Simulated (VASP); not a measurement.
Write the native input for VASP 6.6.1 that does the following.

| Item | Value |
| --- | --- |
| Task | single point |
| Functional | PBEsol |
| Dispersion | D3(BJ) |
| Potentials or basis | VASP PAW PBE potentials, release 64 (Se, W_sv) |
| Cutoff | 400 eV |
| k mesh | 12 × 12 × 1 |
| Occupations | gaussian, width 0.04 eV |
| Spin | no spin polarisation |
| Dipole correction | yes |
| Further INCAR settings | ALGO = Normal; EDIFF = 1e-06; NBANDS = 20; NELMDL = -8 |

The structure of WSe2 lies in POSCAR:

```
WSe2
1.0
    3.2573324220      0.0000000000      0.0000000000
   -1.6286662110      2.8209326260      0.0000000000
    0.0000000000      0.0000000000     24.6800000000
Se W
2 1
Direct
    0.6666666667      0.3333333333      0.3019894206
    0.6666666667      0.3333333333      0.4375671634
    0.3333333333      0.6666666667      0.3698629898
```

One way to write it, as run:

INCAR

```
PREC = Accurate ; ENCUT = 400
EDIFF = 1E-6 ; ISMEAR = 0
SIGMA = 0.04 ; LREAL = False
LASPH = True ; NELM = 120
ALGO = Normal ; ISIF = 2
LWAVE = False ; LCHARG = False
LDIPOL = True ; IDIPOL = 3
DIPOL = 0.5 0.5 0.370 ; GGA = PS
IVDW = 12 ; NBANDS = 20
GGA_COMPAT = False ; NELMDL = -8
```

KPOINTS

```
regular mesh
0
Gamma
  12 12 1
```

Potentials or basis: VASP PAW PBE potentials, release 64 (Se, W_sv).

Run with:

```sh
$ cat potpaw_PBE.64/Se/POTCAR potpaw_PBE.64/W_sv/POTCAR > POTCAR
$ mpirun -np 1 vasp_std > vasp.out
```

It gave:

* Largest force: 0.116 eV/Å
* Band gap on the k mesh: 1.68 eV (least direct gap 1.73 eV)
* Dispersion energy per atom: -0.289 eV

Caveat: the PAW data sets were made with another functional, which shifts forces and pressure a little; spin-orbit coupling is left out, which moves the levels of the heavy elements.

Run time: 2.1 min on 1 thread of Intel Xeon 8481C (shared host), peak memory 0.32 GiB.
